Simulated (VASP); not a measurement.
Wanted: the native input for a VASP 6.6.1 run.

```
Task                   : single point
Functional             : PBE
Potentials or basis    : VASP PAW PBE potentials, release 64 (Ca_sv, Mg, C)
Cutoff                 : 520 eV
k mesh                 : 10 × 10 × 6
Occupations            : gaussian, width 0.1 eV
Spin                   : no spin polarisation
Dipole correction      : no
Further INCAR settings : ALGO = Normal; EDIFF = 1e-06; NBANDS = 26
```

The structure of Ca2Mg3C2 lies in POSCAR:

```
Ca2Mg3C2
1.0
    6.6742228226     -1.7858712185      0.0480916326
    6.6742228226      1.7858712185      0.0480916326
   -0.0546906176      0.0000000000      6.3149420609
Ca Mg C
2 3 2
Direct
    0.6224745540      0.6224745540      0.3739102015
    0.3775254460      0.3775254460      0.6260897985
    0.3208626868      0.3208626868      0.1368991948
    0.6791373132      0.6791373132      0.8631008052
    0.0000000000      0.0000000000      0.0000000000
    0.0153093682      0.0153093682      0.5982951313
    0.9846906318      0.9846906318      0.4017048687
```

The cell was generated, and may not be a known phase.

One way to write it, as run:

INCAR

```
SYSTEM = Ca2Mg3C2
ALGO = Normal ; EDIFF = 1E-6
ENCUT = 520 ; GGA = PE
ISIF = 2 ; ISMEAR = 0
LASPH = .True. ; LCHARG = .False.
LREAL = .False. ; LWAVE = .False.
NBANDS = 26 ; NELM = 60
PREC = Accurate ; SIGMA = 0.1
```

KPOINTS

```
k-points
0
Gamma
  10 10 6
  0 0 0
```

Potentials or basis: VASP PAW PBE potentials, release 64 (Ca_sv, Mg, C).

Run with:

```bash
$ cat potpaw_PBE.64/Ca_sv/POTCAR potpaw_PBE.64/Mg/POTCAR potpaw_PBE.64/C/POTCAR > POTCAR
$ mpirun -np 1 vasp_std > vasp.out
```

Results of the run:

| Property | Result |
| --- | --- |
| Pressure | 0.1 GPa |
| Largest force | 0.098 eV/Å |
| Band gap on the k mesh | zero (bands 17 and 18 overlap by 0.88 eV) |

Wall time 30 min on 1 thread of Oxide Virtual Turin-like Processor (shared host), peak memory 0.81 GiB.
